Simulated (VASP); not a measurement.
# KZnI3 (I-4m2) in VASP: single point with PBE

Aim: the single point of KZnI3 with PBE.

All numbers are computed with VASP 6.6.1; they aren't measurements. Logs are shortened: lines on timing, memory, paths and dates and some standing lists are left out, and cuts for length are marked.

**1. The cell of the first run**

The structure is tetragonal, space group I-4m2 (No. 119). Conventional cell: a = 4.362 Å, b = 4.362 Å, c = 19.807 Å, α = 90.00°, β = 90.00°, γ = 90.00°. K (site symmetry -4m2) has 8 I at 3.56 Å and 4 K at 4.36 Å within 4.7 Å. Within 4.1 Å of Zn (site symmetry -4m2) lie 8 I at 3.08 to 3.85 Å. I (site symmetry 2mm) has 7 I at 3.55 to 4.36 Å and 4 K at 3.56 Å and 2 Zn at 3.85 Å within 4.7 Å. Within 4.1 Å of I (site symmetry -4m2) lie 4 Zn at 3.08 Å and 4 I at 3.85 Å.

The cell was generated, and may not be a known phase.

**2. Single point, PBE**

INCAR

```
SYSTEM = KZnI3
PREC = Accurate
ENCUT = 500
EDIFF = 1E-6
ISMEAR = 0
SIGMA = 0.15
LREAL = .False.
LASPH = .True.
NELM = 120
ALGO = Normal
ISIF = 2
LWAVE = .False.
LCHARG = .False.
GGA = PE
NBANDS = 29
GGA_COMPAT = .False.
```

KPOINTS

```
regular mesh
0
Gamma
  3 3 3
  0 0 0
```

POSCAR

```
KZnI3
1.0
   -2.1808313629      2.1808313629      9.9034228759
    2.1808313629     -2.1808313629      9.9034228759
    2.1808313629      2.1808313629     -9.9034228759
K Zn I
1 1 3
Direct
    0.0000000000      0.0000000000      0.0000000000
    0.2500000000      0.7500000000      0.5000000000
    0.5895587356      0.5895587356      0.0000000000
    0.4104412644      0.4104412644      0.0000000000
    0.7500000000      0.2500000000      0.5000000000
```

Potentials or basis: VASP PAW PBE potentials, release 64 (K_sv, Zn, I).

Command:

```sh
cat potpaw_PBE.64/K_sv/POTCAR potpaw_PBE.64/Zn/POTCAR potpaw_PBE.64/I/POTCAR > POTCAR
mpirun -np 1 vasp_std > vasp.out
```

OUTCAR:

```text
SYSTEM = KZnI3
   PREC = Accurate
   ENCUT = 500
   EDIFF = 1E-6
   ISMEAR = 0
   LREAL = .False.
   LASPH = .True.
   NELM = 120
   ISIF = 2
   GGA = PE

 ion  position               nearest neighbor table
   1  0.000  0.000  0.000-   3 3.56   3 3.56   3 3.56   4 3.56   3 3.56   4 3.56   4 3.56   4 3.56

   2  0.250  0.750  0.500-   5 3.08   5 3.08   5 3.08   5 3.08
   3  0.590  0.590  0.000-   4 3.55   1 3.56   1 3.56   1 3.56   1 3.56
   4  0.410  0.410  0.000-   3 3.55   1 3.56   1 3.56   1 3.56   1 3.56
   5  0.750  0.250  0.500-   2 3.08   2 3.08   2 3.08   2 3.08

  LATTYP: Found a body centered tetragonal cell.
 ALAT       =     4.3616627258
 C/A-ratio  =     4.5411227316

  Lattice vectors:

 A1 = (  -2.1808313629,   2.1808313629,   9.9034228759)
 A2 = (   2.1808313629,  -2.1808313629,   9.9034228759)
 A3 = (   2.1808313629,   2.1808313629,  -9.9034228759)

Analysis of symmetry for initial positions (statically):
=====================================================================
 Subroutine PRICEL returns:
 Original cell was already a primitive cell.

 Routine SETGRP: Setting up the symmetry group for a
 body centered tetragonal supercell.

 Subroutine GETGRP returns: Found  8 space group operations
 (whereof  8 operations were pure point group operations)
 out of a pool of 16 trial point group operations.

The static configuration has the point symmetry D_2d.

Analysis of symmetry for dynamics (positions and initial velocities):
=====================================================================
 Subroutine PRICEL returns:
 Original cell was already a primitive cell.

 Routine SETGRP: Setting up the symmetry group for a
 body centered tetragonal supercell.

 Subroutine GETGRP returns: Found  8 space group operations
 (whereof  8 operations were pure point group operations)
 out of a pool of 16 trial point group operations.

The dynamic configuration has the point symmetry D_2d.

 Subroutine INISYM returns: Found  8 space group operations
 (whereof  8 operations are pure point group operations),
 and found     1 'primitive' translations

----------------------------------------------------------------------------------------

                                     Primitive cell

  volume of cell :     188.4037

  direct lattice vectors                    reciprocal lattice vectors
    -2.180831363  2.180831363  9.903422876     0.000000000  0.229270364  0.050487595
     2.180831363 -2.180831363  9.903422876     0.229270364  0.000000000  0.050487595
     2.180831363  2.180831363 -9.903422876     0.229270364  0.229270364  0.000000000

  length of vectors
    10.372552026 10.372552026 10.372552026     0.234763491  0.234763491  0.324237258

  position of ions in fractional coordinates (direct lattice)
     0.000000000  0.000000000  0.000000000
     0.250000000  0.750000000  0.500000000
     0.589558736  0.589558736  0.000000000
     0.410441264  0.410441264  0.000000000
     0.750000000  0.250000000  0.500000000

  ion indices of the primitive-cell ions
   primitive index   ion index
                 1           1
                 2           2
                 3           3
                 4           4
                 5           5

----------------------------------------------------------------------------------------

 KPOINTS: regular mesh

Automatic generation of k-mesh.
 Grid dimensions read from file:
 generate k-points for:    3    3    3

 Generating k-lattice:

  Cartesian coordinates                     Fractional coordinates (reciprocal lattice)
     0.000000000  0.076423455  0.016829198     0.333333333 -0.000000000  0.000000000
     0.076423455  0.000000000  0.016829198    -0.000000000  0.333333333  0.000000000
     0.076423455  0.076423455  0.000000000     0.000000000  0.000000000  0.333333333

  Length of vectors
     0.078254497  0.078254497  0.108079086

  Shift w.r.t. Gamma in fractional coordinates (k-lattice)
     0.000000000  0.000000000  0.000000000

 Subroutine IBZKPT returns following result:
 ===========================================

 Found      6 irreducible k-points:

 Following reciprocal coordinates:
            Coordinates               Weight
  0.000000  0.000000  0.000000      1.000000
  0.333333  0.000000 -0.000000      8.000000
  0.333333  0.333333 -0.000000      8.000000
 -0.333333  0.333333  0.000000      4.000000
 -0.333333  0.333333  0.333333      4.000000
 -0.333333 -0.333333  0.333333      2.000000
   k-points           NKPTS =      6   k-points in BZ     NKDIM =      6   number of bands    NBANDS=     29
   number of dos      NEDOS =    301   number of ions     NIONS =      5
   total plane-waves  NPLWV = 512000
   dimension x,y,z NGX =    80 NGY =   80 NGZ =   80
   dimension x,y,z NGXF=   160 NGYF=  160 NGZF=  160
   ions per type =               1   1   3
   NGX,Y,Z   is equivalent  to a cutoff of  12.82, 12.82, 12.82 a.u.
   NGXF,Y,Z  is equivalent  to a cutoff of  25.64, 25.64, 25.64 a.u.
 SYSTEM =  KZnI3
   PREC   = accura    normal or accurate (medium, high low for compatibility)
   ISTART =      0    job   : 0-new  1-cont  2-samecut
   ICHARG =      2    charge: 1-file 2-atom 10-const
   ISPIN  =      1    spin polarized calculation?
   LNONCOLLINEAR =      F non collinear calculations
   LSORBIT =      F    spin-orbit coupling
   LASPH  =      T    aspherical Exc in radial PAW
   ENCUT  =  500.0 eV  36.75 Ry    6.06 a.u.  18.91 18.91 18.91*2*pi/ulx,y,z
   NELM   =    120;   NELMIN=  2; NELMDL= -5     # of ELM steps
   EDIFF  = 0.1E-05   stopping-criterion for ELM
   LREAL  =      F    real-space projection
   EDIFFG = 0.1E-04   stopping-criterion for IOM
   NSW    =      0    number of steps for IOM
   IBRION =     -1    ionic relax: 0-MD 1-quasi-New 2-CG
   NFREE  =      0    steps in history (QN), initial steepest desc. (CG)
   ISIF   =      2    stress and relaxation
   ISYM   =      2    0-nonsym 1-usesym 2-fastsym
   POTIM  = 0.5000    time-step for ionic-motion
   TEBEG  =    0.0;   TEEND  =   0.0 temperature during run
   PSTRESS=    0.0 pullay stress
   NELECT =      42.0000    total number of electrons
   NUPDOWN=      -1.0000    fix difference up-down
   EMIN   =  10.00;   EMAX   =-10.00  energy-range for DOS
   EFERMI =   0.00;   METHOD = LEGACY
   ISMEAR =     0;   SIGMA  =   0.15  broadening in eV -4-tet -1-fermi 0-gaus
   EFERMI_NEDOS =   21; number of points for ismear=-14 and -15
   IALGO  =     38    algorithm
   IMIX   =      4    mixing-type and parameters
     AMIX     =   0.40;   BMIX     =  1.00
     AMIX_MAG =   1.60;   BMIX_MAG =  1.00
  volume/ion in A,a.u.               =      37.68       254.28
  Fermi-wavevector in a.u.,A,eV,Ry     =   0.992647  1.875831 13.406470  0.985348
  Thomas-Fermi vector in A             =   2.124473
   LORBIT       =      0    0 simple, 1 ext, 2 COOP (PROOUT), +10 PAW based schemes
   GGA     = PE    functional components
   LHFCALC =     F    Hartree Fock is set to
   AEXX    =    0.0000 exact exchange contribution
   IVDW    =     0    specifies the selected vdW correction
   LEPSILON=     F    determine dielectric tensor
   LRPA    =     F    only Hartree local field effects (RPA)
 non-spin polarized calculation
 Gauss-broadening in eV      SIGMA  =   0.15
  energy-cutoff  :      500.00
  volume of cell :      188.40
 maximum number of plane-waves:      4805
 NGX is ok and might be reduce to    80

 number of electron      42.0000004 magnetization

 Free energy of the ion-electron system (eV)
  ---------------------------------------------------
  ext. energy  EPLUGINS =         0.00000000
  ---------------------------------------------------
  free energy    TOTEN  =        -8.97245764 eV

  energy without entropy =       -8.88267372  energy(sigma->0) =       -8.92756568

 E-fermi :   1.6361     XC(G=0):  -8.0265

 val. band max:        1.6227554885   @ k =   0.3333   0.0000  -0.0000
 cond. band min:       1.7088942280   @ k =  -0.3333   0.3333   0.0000
 fundamental gap:      0.0861387395
 Fermi energy:         1.6361305645

 k-point     1 :       0.0000    0.0000    0.0000
  band No.  band energies     occupation
      1     -27.5580      2.00000
      2     -11.1427      2.00000
      3     -11.0412      2.00000
      4     -11.0412      2.00000
      5     -11.0125      2.00000
      6      -9.9614      2.00000
[... 21 lines left out ...]
     28       8.4717      0.00000
     29       8.7802      0.00000

 k-point     2 :       0.3333    0.0000   -0.0000
  band No.  band energies     occupation
      1     -27.5548      2.00000
      2     -11.2215      2.00000
      3     -11.0814      2.00000
      4     -11.0314      2.00000
      5     -10.8060      2.00000
      6      -9.7581      2.00000
[... 21 lines left out ...]
     28       8.0511      0.00000
     29       8.7837      0.00000

 k-point     3 :       0.3333    0.3333   -0.0000
  band No.  band energies     occupation
      1     -27.5518      2.00000
      2     -11.1559      2.00000
      3     -11.1008      2.00000
      4     -11.0566      2.00000
      5     -10.6692      2.00000
      6      -9.7552      2.00000
[... 21 lines left out ...]
     28       8.2317      0.00000
     29       8.8484      0.00000

 k-point     4 :      -0.3333    0.3333    0.0000
  band No.  band energies     occupation
      1     -27.5518      2.00000
      2     -11.1569      2.00000
      3     -11.1008      2.00000
      4     -11.0563      2.00000
      5     -10.6701      2.00000
      6      -9.7388      2.00000
[... 21 lines left out ...]
     28       8.5914      0.00000
     29       8.7951      0.00000

 k-point     5 :      -0.3333    0.3333    0.3333
  band No.  band energies     occupation
      1     -27.5548      2.00000
      2     -11.2183      2.00000
      3     -11.0836      2.00000
      4     -11.0314      2.00000
      5     -10.8055      2.00000
      6      -9.7864      2.00000
[... 21 lines left out ...]
     28       7.6541      0.00000
     29       8.7734      0.00000

 k-point     6 :      -0.3333   -0.3333    0.3333
  band No.  band energies     occupation
      1     -27.5580      2.00000
      2     -11.1599      2.00000
      3     -11.0412      2.00000
      4     -11.0412      2.00000
      5     -10.9812      2.00000
      6     -10.0253      2.00000
[... 21 lines left out ...]
     28       8.8569      0.00000
     29       8.9847      0.00000

------------------------ aborting loop because EDIFF is reached ----------------------------------------

  FORCE on cell =-STRESS in cart. coord.  units (eV):
  Direction    XX          YY          ZZ          XY          YZ          ZX
  --------------------------------------------------------------------------------------
  -------------------------------------------------------------------------------------
  Total        0.0122739      0.0122739      0.5799047      0.0000000      0.0000000      0.0000000
  in kB        0.1043766      0.1043766      4.9314850      0.0000000      0.0000000      0.0000000
  external PRESSURE =       1.7134127 kB  Pullay stress =       0.0000000 kB

 VOLUME and BASIS-vectors are now :
 -----------------------------------------------------------------------------
  energy-cutoff  :      500.00
  volume of cell :      188.40
      direct lattice vectors                 reciprocal lattice vectors
    -2.180831363  2.180831363  9.903422876     0.000000000  0.229270364  0.050487595
     2.180831363 -2.180831363  9.903422876     0.229270364  0.000000000  0.050487595
     2.180831363  2.180831363 -9.903422876     0.229270364  0.229270364  0.000000000

 POSITION                                       TOTAL-FORCE (eV/Angst)
 -----------------------------------------------------------------------------------
      0.00000      0.00000      0.00000        -0.000000     -0.000000     -0.000000
      2.18083     -0.00000      4.95171        -0.000000     -0.000000     -0.000000
      0.00000      0.00000     11.67730         0.000000      0.000000     -0.010592
      0.00000      0.00000      8.12955         0.000000      0.000000      0.010592
     -0.00000      2.18083      4.95171        -0.000000     -0.000000     -0.000000
 -----------------------------------------------------------------------------------
    total drift:                                0.000000     -0.000000      0.000000

  FREE ENERGIE OF THE ION-ELECTRON SYSTEM (eV)
  ---------------------------------------------------
  free  energy   TOTEN  =        -8.9724576351 eV

  energy  without entropy=       -8.8826737181  energy(sigma->0) =       -8.92756568
```

Wall time 4.9 min (1 thread of Intel Xeon 8481C, shared host); peak memory 0.91 GiB.

What came out:

| Item | Value |
| --- | --- |
| Free energy | -8.9725 eV |
| Pressure | 0.2 GPa |
| Largest force | 0.011 eV/Å |
| Band gap on the k mesh | zero (bands 21 and 22 overlap by 0.02 eV) |

Forces in eV/Å, atoms in the order of the input:
```
K    0.000  0.000  0.000
Zn   0.000  0.000  0.000
I    0.000  0.000 -0.011
I    0.000  0.000  0.011
I    0.000  0.000  0.000
```

Stress tensor (GPa, compression positive):
```
0.01 0.00 0.00
0.00 0.01 0.00
0.00 0.00 0.49
```

Caveat: the k points lie up to 0.49 Å⁻¹ apart; semilocal functionals underestimate gaps, and a narrow one can read as zero; spin-orbit coupling is left out, which moves the levels of the heavy elements.

The gap in the log of VASP goes by the Fermi energy; the results here count the filled bands.